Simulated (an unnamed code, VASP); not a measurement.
SnO: VASP beside the unnamed code

```
Sn O
1.0
     5.93620    0.00000    0.00000
     0.00000    3.30298    0.00000
     0.00000    0.00000    3.81503
Sn O
2 2
Direct
  0.75000 0.00000 0.61380
  0.25000 0.00000 0.38620
  0.75000 0.50000 0.93589
  0.25000 0.50000 0.06411
```

Alike in both runs: functional PBE; k mesh 8 × 14 × 12; occupations gaussian, width 0.1 eV; no spin polarisation.

The unnamed code relaxed the structure, and its values are those at the end. VASP's run is a single point on that final structure, the one shown.

```csv
,VASP,unnamed code
version,VASP 6.6.1,unnamed code
potentials or method,"VASP PAW PBE potentials, release 64 (Sn_d, O)","scalar-relativistic, plane waves, PAW"
plane-wave cutoff (eV),520,420
valence electrons in the cell,40,40
```

|  | VASP | unnamed code | unnamed code less VASP |
| --- | --- | --- | --- |
| gap on the k mesh at the Fermi level (eV) | none | none | - |
| pressure (GPa) | 0.2 | 0.0 | -0.19 |
| rms of the force components (eV/Å) | 0.041 | 0.001 | -0.0405 |

A gap of «none» marks a metal or a gap that the smearing closes.

How long it took:

|  | VASP | unnamed code |
| --- | --- | --- |
| wall time | not given | 118 s |
| run on | 1 core | 1 thread |
| processor | Intel Xeon Platinum 8259CL (Skylake/Cascade Lake) | Intel Xeon 6975P-C (Granite Rapids) |
| launch command | `mpirun -np 1 vasp_std > vasp.out` | `dft run input.yaml --threads 1 --pin off --max-ram 2560MiB --backend cpu --events-out ev --progress --plain --runs-dir out` |

Each run was timed once on a host shared with other jobs, which can slow it. The unnamed code's time covers its whole relaxation, of 8 steps. The unnamed code was a development build. These times show the scale of the cost.
